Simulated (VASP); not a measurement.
Input of a VASP 6.6.1 run:

The input POSCAR:

```
Al16Si
1.0
   -4.0389296000      4.0389296000      4.0389296000
    4.0389296000     -4.0389296000      4.0389296000
    4.0389296000      4.0389296000     -4.0389296000
Al Si
16 1
Direct
    0.0139532800      0.0131624700      0.0133212500
    0.0015796800      0.2542883400      0.7693630800
   -0.0111041000      0.5001176600      0.5003833900
    0.0002356600      0.7533082400      0.2685068400
    0.2322251000     -0.0148160300      0.7323112100
    0.1706580200      0.2079305300      0.5005388900
    0.2462211200      0.5277412300      0.2452706500
    0.2693400000      0.7537133900     -0.0003409800
    0.5010122700      0.0317129300      0.5004122300
    0.5015389700      0.2088734300      0.1705533000
    0.5009539500      0.5001121000     -0.0122767100
    0.5015081500      0.7827163900      0.7556570400
    0.7327235200     -0.0148479700      0.2315084500
    0.7701040900      0.2545088300      0.0010109000
    0.8310986200      0.5390335100      0.8301553800
    0.7562292100      0.7821925700      0.5005933700
    0.5001999000      0.4339581700      0.5000896000
```

File INCAR.step1:

```
SYSTEM = Al16Si
PREC = Accurate
ENCUT = 440
ISMEAR = 1
SIGMA = 0.1
LREAL = .False.
LASPH = .True.
NELM = 120
NBANDS = 40
GGA = PE
ALGO = Normal
EDIFF = 1E-5
LWAVE = .True.
LCHARG = .False.
GGA_COMPAT = .False.
```

Contents of INCAR.step2:

```
SYSTEM = Al16Si
PREC = Accurate
ENCUT = 440
EDIFF = 1E-6
ISMEAR = 1
SIGMA = 0.1
LREAL = .False.
LASPH = .True.
NELM = 120
ALGO = Normal
ISIF = 2
LWAVE = .False.
LCHARG = .False.
METAGGA = R2SCAN
LMIXTAU = .True.
NBANDS = 40
ISTART = 1
GGA_COMPAT = .False.
```

Contents of KPOINTS:

```
Automatic mesh
0
Gamma
  3 3 3
  0 0 0
```

Potentials or basis: VASP PAW PBE potentials, release 64 (Al, Si).

Run with:

```sh
$ cat potpaw_PBE.64/Al/POTCAR potpaw_PBE.64/Si/POTCAR > POTCAR
$ cp INCAR.step1 INCAR
$ mpirun -np 1 vasp_std > vasp.out
$ cp INCAR.step2 INCAR
$ mpirun -np 1 vasp_std > vasp.out
```

(1) Predict the pressure.

(2) Predict the band gap on the k mesh.

(3) Predict the largest force.

Answers

(1) 7.4 GPa.

(2) zero (bands 26 and 27 overlap by 1.28 eV).

(3) 0.059 eV/Å.

Caveat: the k points lie up to 0.37 Å⁻¹ apart, too coarse for converged energies and pressures of a metal; the PAW data sets were made with another functional, which shifts forces and pressure a little.

The r2SCAN single point behind this (17 atoms in its input) took 12 min (wall time) on one MPI rank of Intel Xeon 8259CL. The host was shared with other jobs.
